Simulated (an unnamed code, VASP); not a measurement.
**One calculation of CoO, two programs**

```
Co O
1.0
     0.00000    2.23228    2.23228
     2.23228    0.00000    2.23228
     2.23228    2.23228    0.00000
Co O
1 1
Direct
  0.00000 0.00000 0.00000
  0.25000 0.25000 0.25000
```

Alike in both runs: task relaxation of cell and atoms; functional PBE; k mesh 13 × 13 × 13; occupations fermi-dirac, width 0.05 eV; collinear spin.

|  | VASP | unnamed code |
| --- | --- | --- |
| version | VASP 6.6.1 | unnamed code |
| potentials or method | VASP PAW PBE potentials, release 64 (Co, O) | PAW with the unnamed code's default frozen-core files, scalar-relativistic |
| plane-wave cutoff (eV) | 600 | 420 |
| valence electrons in the cell | 15 | 23 |

|  | VASP | unnamed code | unnamed code less VASP |
| --- | --- | --- | --- |
| net moment per atom (μB) | 1.36 | 1.38 | +0.013 |
| size of the moment on the site where the two differ most (μB) | 2.35 | 2.22 | -0.135 |
| relaxed volume (Å³/atom) | 11.35 | 11.38 | +0.031 |
| relaxed length of the cell vector where the two differ most in proportion (Å) | 3.178 | 3.181 | +0.0029 |

Site moments also hang on the region over which each program counts them. VASP's potentials hold 15 valence electrons a cell and the unnamed code's 23, so a difference there can come from the potentials and not from the codes.

Cost of the runs:

|  | VASP | unnamed code |
| --- | --- | --- |
| wall time | not given | 82 s |
| run on | 1 core | 1 thread |
| processor | Intel Xeon 6975P-C (Granite Rapids) | not recorded |
| launch command | `mpirun -np 1 vasp_std > vasp.out` | `dft run input.yaml --threads 1 --pin off --max-ram 3072MiB --backend cpu --events-out ev --progress --plain --runs-dir out` |

Each time is that of a single run on a host shared with other jobs, which can slow it. The unnamed code's time covers its whole relaxation, of 6 steps. The unnamed code was a development build.
